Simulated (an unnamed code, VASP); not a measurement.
**Ru in VASP and in the unnamed code**

POSCAR

```
Ru
1.0
    2.6974396414      0.0000000000      0.0000000000
   -1.3487198207      2.3360512546      0.0000000000
    0.0000000000      0.0000000000      4.3698522191
Ru
2
Direct
    0.2333333333      0.6166666667      0.1750000000
    0.7666666667      0.3833333333      0.8250000000
```

Contents of INCAR.step1:

```
  ALGO = Normal
  EDIFF = 1E-5
  ENCUT = 550
  GGA = PE
  GGA_COMPAT = False
  ISMEAR = -1
  LASPH = True
  LCHARG = False
  LREAL = False
  LWAVE = True
  NBANDS = 21
  NELM = 120
  PREC = Accurate
  SIGMA = 0.05
```

Contents of INCAR.step2:

```
  ALGO = Normal
  EDIFF = 1E-6
  ENCUT = 550
  GGA_COMPAT = False
  ISIF = 2
  ISMEAR = -1
  ISTART = 1
  LASPH = True
  LCHARG = True
  LELF = True
  LMIXTAU = True
  LREAL = False
  LVHAR = True
  LWAVE = False
  METAGGA = R2SCAN
  NBANDS = 21
  NELM = 120
  PREC = Accurate
  SIGMA = 0.05
```

Contents of KPOINTS:

```
k-points
0
Gamma
  13 13 7
```

Input for the unnamed code:

```yaml
crystal:
  lattice:
    - [2.6974396414, 0.0, 0.0]
    - [-1.3487198207, 2.3360512546, 0.0]
    - [0.0, 0.0, 4.3698522191]
  atoms:
    - { symbol: Ru, position: [0.2333333333, 0.6166666667, 0.175] }
    - { symbol: Ru, position: [0.7666666667, 0.3833333333, 0.825] }
kpoints:
  mp_grid: { grid: [13, 13, 7] }
scf:
  occupations: { method: fermi_dirac, width: 0.05 }
  convergence: { dr2_threshold: 1.0e-11 }
hamiltonian:
  xc: r2scan
  pseudopotentials: { kind: paw, source: dft }
output:
  forces: true
  stress: true
  eigenvalues: true
  write_density: true
  write_potential: true
  elf: true
  volumetric_format: npy
```

Alike in both runs: task single point; functional r2SCAN; k mesh 13 × 13 × 7; occupations fermi-dirac, width 0.05 eV; no spin polarisation.

|  | VASP | unnamed code |
| --- | --- | --- |
| version | VASP 6.6.1 | unnamed code |
| potentials or method | VASP PAW PBE potentials, release 64 (Ru_pv) | scalar-relativistic |
| plane-wave cutoff (eV) | 550 | 990 |
| valence electrons in the cell | 28 | 32 |

|  | VASP | unnamed code | unnamed code less VASP |
| --- | --- | --- | --- |
| gap on the k mesh at the Fermi level (eV) | none | none | - |
| rms of the force components (eV/Å) | 12.139 | 11.162 | -0.9768 |

VASP's potentials were made for PBE, not for r2SCAN. Atom by atom the forces differ by 0.989 eV/Å (rms over components). A gap of «none» marks a metal or a gap that the smearing closes. VASP's potentials hold 28 valence electrons a cell and the unnamed code's 32, so a difference there can come from the potentials and not from the codes.

Run times:

- unnamed code: 52 s of wall time on 1 thread of an Intel Xeon Platinum 8488C (Sapphire Rapids), started by `dft run input.yaml --threads 1 --pin off --max-ram 2048MiB --backend cpu --events-out ev --progress --plain --runs-dir out`.

Each time is that of a single run on a host shared with other jobs, which can slow it. A run may also have computed things that aren't shown. The unnamed code was a development build. These times show the scale of the cost.
